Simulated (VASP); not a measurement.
# MgSe (sol): single point with PBEsol

MgSe (sol):

```
Mg Se
1.0
     0.00000    2.93885    2.93885
     2.93885    0.00000    2.93885
     2.93885    2.93885    0.00000
Mg Se
1 1
Cartesian
  0.0000 0.0000 0.0000
  1.4694 1.4694 1.4694
```

```
Program             : VASP 6.6.1
Task                : single point
Functional          : PBEsol
Potentials or basis : VASP PAW PBE potentials, release 64 (Mg, Se)
Cutoff              : 600 eV
k mesh              : 6 × 6 × 6
Occupations         : gaussian, width 0.01 eV
Spin                : no spin polarisation
```

```json
{
  "Pressure": "1.5 GPa",
  "Band gap on the k mesh": "2.65 eV, direct"
}
```

Levels at points of the mesh, in eV from the valence-band top:
```
           k point  band 1  band 2  band 3  band 4  band 5  band 6  band 7  band 8
(0.00, 0.00, 0.00)  -11.74    0.00    0.00    0.00    2.65    7.14    7.14    7.14
(0.50, 0.00, 0.00)  -11.13   -3.37   -0.38   -0.38    4.24    6.90    6.90    8.14
(0.50, 0.50, 0.00)  -10.93   -3.07   -1.17   -1.17    3.25    4.85   10.92   11.42
```

Run time: 9.5 s on 1 thread of Intel(R) Xeon(R) Platinum 8559C (Emerald Rapids), with other jobs on the host, peak memory 0.2 GiB.

Caveat: the PAW data sets were made with another functional, which shifts forces and pressure a little. As with any semilocal functional, this PBEsol gap is likely too small.
